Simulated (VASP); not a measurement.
**V: electric field gradients with PBE**

Crystal: V.

```
CELL_PARAMETERS angstrom
0.00000 1.87907 1.87907
1.87907 0.00000 1.87907
1.87907 1.87907 0.00000
ATOMIC_POSITIONS crystal
V 0.00000 0.00000 0.00000
```

This isn't the form of V at room conditions, which is bcc.

* Program: VASP 6.6.1
* Task: electric field gradients
* Functional: PBE
* Potentials or basis: VASP PAW PBE potentials, release 64 (V_sv)
* Cutoff: 520 eV
* k mesh: 16 × 16 × 16
* Occupations: fermi-dirac, width 0.05 eV
* Spin: collinear spin, ferromagnetic start
* Starting moments: [1.5] μB
* Dipole correction: no
* Further INCAR settings: ALGO = Normal; EDIFF = 1e-08; NBANDS = 16

The pressure is 9.2 GPa. The net moment is 0.00 μB per cell. The largest electric field gradient by atom is under 0.05 V/Å² on every atom and the valence electrons inside the program's atomic spheres are V 11.67.

Levels at points of the mesh, in eV from the Fermi level:
Spin up:
```tsv
k point	band 3	band 4	band 5	band 6	band 7	band 8	band 9	band 10
(0.00, 0.00, 0.00)	-37.32	-37.32	-6.95	0.16	0.16	0.16	2.01	2.01
(0.50, 0.00, 0.00)	-37.44	-37.44	-3.47	0.03	0.03	0.91	3.25	3.25
(0.50, 0.50, 0.00)	-37.65	-37.65	-3.67	-2.79	3.24	3.58	3.58	3.62
```
Spin down:
```csv
k point,band 3,band 4,band 5,band 6,band 7,band 8,band 9,band 10
"(0.00, 0.00, 0.00)",-37.32,-37.32,-6.95,0.16,0.16,0.16,2.01,2.01
"(0.50, 0.00, 0.00)",-37.44,-37.44,-3.47,0.03,0.03,0.91,3.25,3.25
"(0.50, 0.50, 0.00)",-37.65,-37.65,-3.67,-2.79,3.24,3.58,3.58,3.62
```

Run time: 32 s on 1 thread of Intel(R) Xeon(R) 6975P-C (Granite Rapids), with other jobs on the host, peak memory 0.16 GiB.

Caveat: the cell stands under pressure; the moments typed at the start vanished in this run.
